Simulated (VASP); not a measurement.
Write the native input for VASP 6.6.1 that does the following.

- Task: single point
- Functional: r2SCAN
- Potentials or basis: VASP PAW PBE potentials, release 64 (C)
- Cutoff: 660 eV
- k mesh: 13 × 13 × 13
- Occupations: fermi-dirac, width 0.01 eV
- Spin: no spin polarisation
- Dipole correction: no
- Further INCAR settings: ALGO = Normal; EDIFF = 1e-06; NBANDS = 11

The system is C.

```
C
1.0
     0.00000    1.78581    1.78581
     1.78581    0.00000    1.78581
     1.78581    1.78581    0.00000
C
2
Cartesian
  0.0000 0.0000 0.0000
  0.8929 0.8929 0.8929
```

These files were run (other wordings do the same):

POSCAR

```
C
1.0
    0.0000000000      1.7858109333      1.7858109333
    1.7858109333      0.0000000000      1.7858109333
    1.7858109333      1.7858109333      0.0000000000
C
2
Direct
    0.0000000000      0.0000000000      0.0000000000
    0.2500000000      0.2500000000      0.2500000000
```

INCAR.step1

```
PREC = Accurate
ENCUT = 660
ISMEAR = -1
SIGMA = 0.01
LREAL = False
LASPH = True
NELM = 120
NBANDS = 11
GGA = PE
ALGO = Normal
EDIFF = 1E-5
LWAVE = True
LCHARG = False
GGA_COMPAT = False
```

INCAR.step2

```
PREC = Accurate
ENCUT = 660
EDIFF = 1E-6
ISMEAR = -1
SIGMA = 0.01
LREAL = False
LASPH = True
NELM = 120
ALGO = Normal
ISIF = 2
LWAVE = False
LCHARG = False
METAGGA = R2SCAN
LMIXTAU = True
NBANDS = 11
ISTART = 1
GGA_COMPAT = False
```

KPOINTS

```
regular mesh
0
Gamma
  13 13 13
```

Potentials or basis: VASP PAW PBE potentials, release 64 (C).

Command:

```console
$ cat potpaw_PBE.64/C/POTCAR > POTCAR
$ cp INCAR.step1 INCAR
$ mpirun -np 1 vasp_std > vasp.out
$ cp INCAR.step2 INCAR
$ mpirun -np 1 vasp_std > vasp.out
```

Results of the run:

```
Pressure               : -4.1 GPa
Band gap on the k mesh : 4.33 eV (least direct gap 5.82 eV)
```

Caveat: the cell stands under tension; the PAW data sets were made with another functional, which shifts forces and pressure a little; an odd mesh through Γ misses points on the zone boundary, where band edges can lie.

Wall time 39 s on 1 thread of Intel Xeon 8481C, with other jobs on the host, peak memory 0.14 GiB.
